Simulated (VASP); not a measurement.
SiTe7:

```
Si Te
1.0
     0.00000    4.96038    4.96038
     4.96038    0.00000    4.96038
     4.96038    4.96038    0.00000
Si Te
1 7
Direct
  0.00000 0.00000 0.00000
  0.00000 0.00000 0.50000
  0.50000 0.00000 0.50000
  0.00000 0.50000 0.50000
  0.50000 0.50000 0.00000
  0.00000 0.50000 0.00000
  0.50000 0.00000 0.00000
  0.50000 0.50000 0.50000
```

The cell was generated, and may not be a known phase.

| Quantity | Value |
| --- | --- |
| Program | VASP 6.6.1 |
| Task | relaxation of cell and atoms |
| Functional | PBE |
| Potentials or basis | VASP PAW PBE potentials, release 64 (Si, Te) |
| Cutoff | 500 eV |
| k mesh | 3 × 3 × 3 |
| Occupations | gaussian, width 0.2 eV |
| Spin | no spin polarisation |

At the start: pressure -4.4 GPa; volume 30.51 Å³/atom.

**Question.** How do energy, volume and symmetry change on relaxing?

**Answer.** Over 3 steps the energy falls by 48.0 meV/atom and the volume is 27.39 Å³/atom (-10.2 %); space group Fm-3m (No. 225, to 0.1 Å) before and after.

The path:
```csv
step,energy change (eV),largest force (eV/Å),pressure (GPa),volume (Å³)
1,0.0000,0.0000,-4.45,244.10
2,-0.3729,0.0000,0.98,215.39
3,-0.3843,0.0000,0.01,219.15
```

Final structure:
```
Si Te
1.0
     0.00000    4.78521    4.78521
     4.78521    0.00000    4.78521
     4.78521    4.78521    0.00000
Si Te
1 7
Direct
  0.00000 0.00000 0.00000
  0.00000 0.00000 0.50000
  0.50000 0.00000 0.50000
  0.00000 0.50000 0.50000
  0.50000 0.50000 0.00000
  0.00000 0.50000 0.00000
  0.50000 0.00000 0.00000
  0.50000 0.50000 0.50000
```

Caveat: the k points lie up to 0.38 Å⁻¹ apart in the final cell, too coarse for converged energies and pressures of a metal.

The PBE cell relaxation behind this (8 atoms in its input) took 3.5 min on one MPI rank of Intel Xeon 8481C. Launch command: `mpirun -np 1 vasp_std > vasp.out`. The host was shared with other jobs.
